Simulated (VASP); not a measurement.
# AlP in VASP: a series of runs

Runs on AlP. Level: LDA. Tasks: single point.

Everything below comes from runs of VASP 6.6.1. Logs are shortened: lines on timing, memory, paths and dates and some standing lists are left out, and cuts for length are marked.

### Step 1. The cell of the first run

Symmetry: I-4m2, No. 119, tetragonal system. Conventional cell: a = 3.842 Å, b = 3.842 Å, c = 5.461 Å, α = 90.00°, β = 90.00°, γ = 90.00°. Within 3.1 Å of Al (site symmetry -4m2) lie 4 P at 2.36 Å. Within 3.1 Å of P (site symmetry -4m2) lie 4 Al at 2.36 Å.

### Step 2. Single point, LDA (z stretched by +0.5 %, x and y held)

File INCAR:

```
SYSTEM = AlP
PREC = Accurate ; ENCUT = 500
EDIFF = 1E-6 ; ISMEAR = 0
SIGMA = 0.01 ; LREAL = .FALSE.
LASPH = .TRUE. ; NELM = 120
ALGO = Normal ; ISIF = 2
LWAVE = .FALSE. ; LCHARG = .FALSE.
NBANDS = 11 ; GGA_COMPAT = .FALSE.
```

File KPOINTS:

```
Automatic mesh
0
G
  8 8 8
  0 0 0
```

File POSCAR:

```
AlP
1.0
    0.0000000000      2.7169259382      2.7305105679
    2.7169259382      0.0000000000      2.7305105679
    2.7169259382      2.7169259382      0.0000000000
Al P
1 1
Direct
    0.0000000000      0.0000000000      0.0000000000
    0.7500000000      0.7500000000      0.7500000000
```

Potentials or basis: VASP PAW LDA potentials, release 64 (Al, P).

Command:

```console
$ cat potpaw_LDA.64/Al/POTCAR potpaw_LDA.64/P/POTCAR > POTCAR
$ mpirun -np 1 vasp_std > vasp.out
```

OUTCAR:

```text
SYSTEM = AlP
   PREC = Accurate
   ENCUT = 500
   EDIFF = 1E-6
   ISMEAR = 0
   LREAL = .FALSE.
   LASPH = .TRUE.
   NELM = 120
   ISIF = 2

 ion  position               nearest neighbor table
   1  0.000  0.000  0.000-   2 2.36   2 2.36   2 2.36   2 2.36
   2  0.750  0.750  0.750-   1 2.36   1 2.36   1 2.36   1 2.36

  LATTYP: Found a body centered tetragonal cell.
 ALAT       =     3.8423135098
 C/A-ratio  =     1.4212846302

  Lattice vectors:

 A1 = (  -2.7169259382,   0.0000000000,   2.7305105679)
 A2 = (   2.7169259382,   0.0000000000,   2.7305105679)
 A3 = (   0.0000000000,   2.7169259382,  -2.7305105679)

Analysis of symmetry for initial positions (statically):
=====================================================================
 Subroutine PRICEL returns:
 Original cell was already a primitive cell.

 Routine SETGRP: Setting up the symmetry group for a
 body centered tetragonal supercell.

 Subroutine GETGRP returns: Found  8 space group operations
 (whereof  8 operations were pure point group operations)
 out of a pool of 16 trial point group operations.

The static configuration has the point symmetry D_2d.

Analysis of symmetry for dynamics (positions and initial velocities):
=====================================================================
 Subroutine PRICEL returns:
 Original cell was already a primitive cell.

 Routine SETGRP: Setting up the symmetry group for a
 body centered tetragonal supercell.

 Subroutine GETGRP returns: Found  8 space group operations
 (whereof  8 operations were pure point group operations)
 out of a pool of 16 trial point group operations.

The dynamic configuration has the point symmetry D_2d.

 Subroutine INISYM returns: Found  8 space group operations
 (whereof  8 operations are pure point group operations),
 and found     1 'primitive' translations

----------------------------------------------------------------------------------------

                                     Primitive cell

  volume of cell :      40.3115

  direct lattice vectors                    reciprocal lattice vectors
     0.000000000  2.716925938  2.730510568    -0.184031516  0.184031516  0.183115937
     2.716925938  0.000000000  2.730510568     0.184031516 -0.184031516  0.183115937
     2.716925938  2.716925938  0.000000000     0.184031516  0.184031516 -0.183115937

  length of vectors
     3.851931271  3.851931271  3.842313510     0.318224204  0.318224204  0.318224204

  position of ions in fractional coordinates (direct lattice)
     0.000000000  0.000000000  0.000000000
     0.750000000  0.750000000  0.750000000

  ion indices of the primitive-cell ions
   primitive index   ion index
                 1           1
                 2           2

----------------------------------------------------------------------------------------

 KPOINTS: Automatic mesh

Automatic generation of k-mesh.
 Grid dimensions read from file:
 generate k-points for:    8    8    8

 Generating k-lattice:

  Cartesian coordinates                     Fractional coordinates (reciprocal lattice)
    -0.023003940  0.023003940  0.022889492     0.125000000  0.000000000  0.000000000
     0.023003940 -0.023003940  0.022889492     0.000000000  0.125000000  0.000000000
     0.023003940  0.023003940 -0.022889492     0.000000000  0.000000000  0.125000000

  Length of vectors
     0.039778026  0.039778026  0.039778026

  Shift w.r.t. Gamma in fractional coordinates (k-lattice)
     0.000000000  0.000000000  0.000000000

 Subroutine IBZKPT returns following result:
 ===========================================

 Found     59 irreducible k-points:

 Following reciprocal coordinates:
            Coordinates               Weight
  0.000000  0.000000  0.000000      1.000000
  0.125000 -0.000000  0.000000      8.000000
  0.250000 -0.000000  0.000000      8.000000
  0.375000 -0.000000  0.000000      8.000000
  0.500000 -0.000000  0.000000      4.000000
  0.125000  0.125000  0.000000      2.000000
[... 16 lines left out ...]
  0.250000 -0.000000  0.125000     16.000000
  0.375000 -0.000000  0.125000     16.000000
 [... further k-points ...]
   k-points           NKPTS =     59   k-points in BZ     NKDIM =     59   number of bands    NBANDS=     11
   number of dos      NEDOS =    301   number of ions     NIONS =      2
   total plane-waves  NPLWV =  21952
   dimension x,y,z NGX =    28 NGY =   28 NGZ =   28
   dimension x,y,z NGXF=    56 NGYF=   56 NGZF=   56
   ions per type =               1   1
   NGX,Y,Z   is equivalent  to a cutoff of  12.08, 12.08, 12.11 a.u.
   NGXF,Y,Z  is equivalent  to a cutoff of  24.17, 24.17, 24.23 a.u.
 SYSTEM =  AlP
   PREC   = accura    normal or accurate (medium, high low for compatibility)
   ISTART =      0    job   : 0-new  1-cont  2-samecut
   ICHARG =      2    charge: 1-file 2-atom 10-const
   ISPIN  =      1    spin polarized calculation?
   LNONCOLLINEAR =      F non collinear calculations
   LSORBIT =      F    spin-orbit coupling
   LASPH  =      T    aspherical Exc in radial PAW
   ENCUT  =  500.0 eV  36.75 Ry    6.06 a.u.   7.02  7.02  7.01*2*pi/ulx,y,z
   NELM   =    120;   NELMIN=  2; NELMDL= -5     # of ELM steps
   EDIFF  = 0.1E-05   stopping-criterion for ELM
   LREAL  =      F    real-space projection
   EDIFFG = 0.1E-04   stopping-criterion for IOM
   NSW    =      0    number of steps for IOM
   IBRION =     -1    ionic relax: 0-MD 1-quasi-New 2-CG
   NFREE  =      0    steps in history (QN), initial steepest desc. (CG)
   ISIF   =      2    stress and relaxation
   ISYM   =      2    0-nonsym 1-usesym 2-fastsym
   POTIM  = 0.5000    time-step for ionic-motion
   TEBEG  =    0.0;   TEEND  =   0.0 temperature during run
   PSTRESS=    0.0 pullay stress
   NELECT =       8.0000    total number of electrons
   NUPDOWN=      -1.0000    fix difference up-down
   EMIN   =  10.00;   EMAX   =-10.00  energy-range for DOS
   EFERMI =   0.00;   METHOD = LEGACY
   ISMEAR =     0;   SIGMA  =   0.01  broadening in eV -4-tet -1-fermi 0-gaus
   EFERMI_NEDOS =   21; number of points for ismear=-14 and -15
   IALGO  =     38    algorithm
   IMIX   =      4    mixing-type and parameters
     AMIX     =   0.40;   BMIX     =  1.00
     AMIX_MAG =   1.60;   BMIX_MAG =  1.00
  volume/ion in A,a.u.               =      20.16       136.02
  Fermi-wavevector in a.u.,A,eV,Ry     =   0.954908  1.804515 12.406471  0.911850
  Thomas-Fermi vector in A             =   2.083698
   LORBIT       =      0    0 simple, 1 ext, 2 COOP (PROOUT), +10 PAW based schemes
   GGA     = CA    functional components
   LHFCALC =     F    Hartree Fock is set to
   AEXX    =    0.0000 exact exchange contribution
   IVDW    =     0    specifies the selected vdW correction
   LEPSILON=     F    determine dielectric tensor
   LRPA    =     F    only Hartree local field effects (RPA)
 non-spin polarized calculation
 Gauss-broadening in eV      SIGMA  =   0.01
  energy-cutoff  :      500.00
  volume of cell :       40.31
 maximum number of plane-waves:      1036
   NGX = 13   NGY = 13   NGZ = 13

 number of electron       8.0000000 magnetization

 Free energy of the ion-electron system (eV)
  ---------------------------------------------------
  ext. energy  EPLUGINS =         0.00000000
  ---------------------------------------------------
  free energy    TOTEN  =       -11.41193409 eV

  energy without entropy =      -11.41193409  energy(sigma->0) =      -11.41193409

 E-fermi :   4.6408     XC(G=0):  -9.4848

 val. band max:        4.5452949715   @ k =   0.0000   0.0000   0.0000
 cond. band min:       5.9521242000   @ k =   0.5000   0.0000   0.5000
 fundamental gap:      1.4068292285
 Fermi energy:         4.6408163631

 k-point     1 :       0.0000    0.0000    0.0000
  band No.  band energies     occupation
      1      -7.0222      2.00000
      2       4.5215      2.00000
      3       4.5453      2.00000
      4       4.5453      2.00000
      5       7.7361      0.00000
      6       9.0209      0.00000
      7       9.0209      0.00000
      8       9.0269      0.00000
      9      13.3146      0.00000
     10      13.4066      0.00000
     11      14.5867      0.00000

 k-point     2 :       0.1250   -0.0000    0.0000
  band No.  band energies     occupation
      1      -6.8470      2.00000
      2       3.2873      2.00000
      3       4.3757      2.00000
      4       4.3963      2.00000
      5       8.1537      0.00000
      6       9.3090      0.00000
      7       9.3098      0.00000
      8       9.5491      0.00000
      9      12.8093      0.00000
     10      12.8811      0.00000
     11      15.2371      0.00000

 k-point     3 :       0.2500   -0.0000    0.0000
  band No.  band energies     occupation
      1      -6.3527      2.00000
      2       1.3102      2.00000
      3       4.0720      2.00000
      4       4.1022      2.00000
      5       7.7585      0.00000
      6       9.6028      0.00000
      7       9.6258      0.00000
      8      11.3787      0.00000
      9      12.8018      0.00000
     10      12.8215      0.00000
     11      14.7150      0.00000

 k-point     4 :       0.3750   -0.0000    0.0000
  band No.  band energies     occupation
      1      -5.6842      2.00000
      2      -0.3574      2.00000
      3       3.8304      2.00000
      4       3.8685      2.00000
      5       7.3759      0.00000
      6       9.3972      0.00000
      7       9.4384      0.00000
      8      12.5570      0.00000
      9      14.2016      0.00000
     10      14.2260      0.00000
     11      15.0152      0.00000
[... 239 lines left out ...]
 k-point    22 :       0.1250    0.0000    0.1250
  band No.  band energies     occupation
      1      -6.7875      2.00000
      2       3.4113      2.00000
      3       4.0390      2.00000
      4       4.0562      2.00000
      5       8.3824      0.00000
      6       8.8516      0.00000
      7       9.8059      0.00000
      8       9.8374      0.00000
      9      11.9264      0.00000
     10      13.6364      0.00000
     11      15.6984      0.00000

 k-point    23 :       0.2500   -0.0000    0.1250
  band No.  band energies     occupation
      1      -6.3966      2.00000
      2       1.8811      2.00000
      3       3.6705      2.00000
      4       3.7504      2.00000
      5       8.1564      0.00000
      6       9.2424      0.00000
      7      10.2351      0.00000
      8      10.4126      0.00000
      9      12.3331      0.00000
     10      13.7992      0.00000
     11      16.0096      0.00000

 k-point    24 :       0.3750   -0.0000    0.1250
  band No.  band energies     occupation
      1      -5.7695      2.00000
      2       0.1928      2.00000
      3       3.3019      2.00000
      4       3.4601      2.00000
      5       7.9323      0.00000
      6       9.3593      0.00000
      7      10.2983      0.00000
      8      10.8824      0.00000
      9      14.0066      0.00000
     10      14.9397      0.00000
     11      15.6741      0.00000

 [... further k-points ...]
[... 5 lines left out ...]
  --------------------------------------------------------------------------------------
  -------------------------------------------------------------------------------------
  Total       -0.0714419     -0.0714419     -0.1525882      0.0000000      0.0000000      0.0000000
  in kB       -2.8394485     -2.8394485     -6.0645997      0.0000000      0.0000000      0.0000000
  external PRESSURE =      -3.9144989 kB  Pullay stress =       0.0000000 kB

 VOLUME and BASIS-vectors are now :
 -----------------------------------------------------------------------------
  energy-cutoff  :      500.00
  volume of cell :       40.31
      direct lattice vectors                 reciprocal lattice vectors
     0.000000000  2.716925938  2.730510568    -0.184031516  0.184031516  0.183115937
     2.716925938  0.000000000  2.730510568     0.184031516 -0.184031516  0.183115937
     2.716925938  2.716925938  0.000000000     0.184031516  0.184031516 -0.183115937

 POSITION                                       TOTAL-FORCE (eV/Angst)
 -----------------------------------------------------------------------------------
      0.00000      0.00000      0.00000         0.000000      0.000000      0.000000
      4.07539      4.07539      4.09577        -0.000000     -0.000000     -0.000000
 -----------------------------------------------------------------------------------
    total drift:                                0.000000      0.000000     -0.000000

  FREE ENERGIE OF THE ION-ELECTRON SYSTEM (eV)
  ---------------------------------------------------
  free  energy   TOTEN  =       -11.4119340942 eV

  energy  without entropy=      -11.4119340942  energy(sigma->0) =      -11.41193409
```

It took 11 s on 1 thread of AMD EPYC 9R45 (Zen 5), shared host; peak memory 0.12 GiB.

What came out:

```
Free energy            : -11.4119 eV
Pressure               : -0.4 GPa
Band gap on the k mesh : 1.41 eV, indirect (least direct gap 3.19 eV)
```

Caveat: the cell differs from its parent crystal (z stretched by +0.5 %, x and y held). A k mesh can miss the band edges.

### Step 3. Single point, LDA (equal xy, yz and zx engineering shears of -0.5 %)

File INCAR:

```
ALGO = Normal
EDIFF = 1E-6
ENCUT = 500
GGA = CA
GGA_COMPAT = False
ISIF = 2
ISMEAR = 0
LASPH = True
LCHARG = False
LREAL = False
LWAVE = False
NBANDS = 11
NELM = 120
PREC = Accurate
SIGMA = 0.01
```

File KPOINTS:

```
k-points
0
Gamma
  8 8 8
```

File POSCAR:

```
AlP
1.0
   -0.0135846297      2.7101336234      2.7101336234
    2.7101336234     -0.0135846297      2.7101336234
    2.7101336234      2.7101336234     -0.0135846297
Al P
1 1
Direct
    0.0003894437      0.0003894437      0.0003894437
    0.7496105563      0.7496105563      0.7496105563
```

Potentials or basis: VASP PAW LDA potentials, release 64 (Al, P).

Command:

```console
$ cat potpaw_LDA.64/Al/POTCAR potpaw_LDA.64/P/POTCAR > POTCAR
$ mpirun -np 1 vasp_std > vasp.out
```

Run time: 12 s. Hardware: 1 thread of AMD EPYC 9R45 (Zen 5), shared host; peak memory 0.12 GiB.

It converged, with:

* Free energy: -11.4117 eV
* Pressure: 0.1 GPa
* Band gap on the k mesh: 1.37 eV, indirect (least direct gap 3.19 eV)

Stress tensor (GPa, compression positive):
```
0.06 0.31 0.31
0.31 0.06 0.31
0.31 0.31 0.06
```

Levels at points of the mesh, in eV from the valence-band top:
```tsv
k point	band 2	band 3	band 4	band 5	band 6	band 7
(0.00, 0.00, 0.00)	-0.06	-0.06	0.00	3.19	4.42	4.42
(0.50, 0.00, 0.00)	-5.69	-0.82	-0.79	2.70	4.68	4.73
(0.50, 0.50, 0.00)	-5.45	-2.22	-2.16	1.37	2.29	10.95
(0.50, 0.50, 0.50)	-5.67	-0.86	-0.86	2.61	4.65	4.65
```

Caveat: the cell differs from its parent crystal (equal xy, yz and zx engineering shears of -0.5 %).
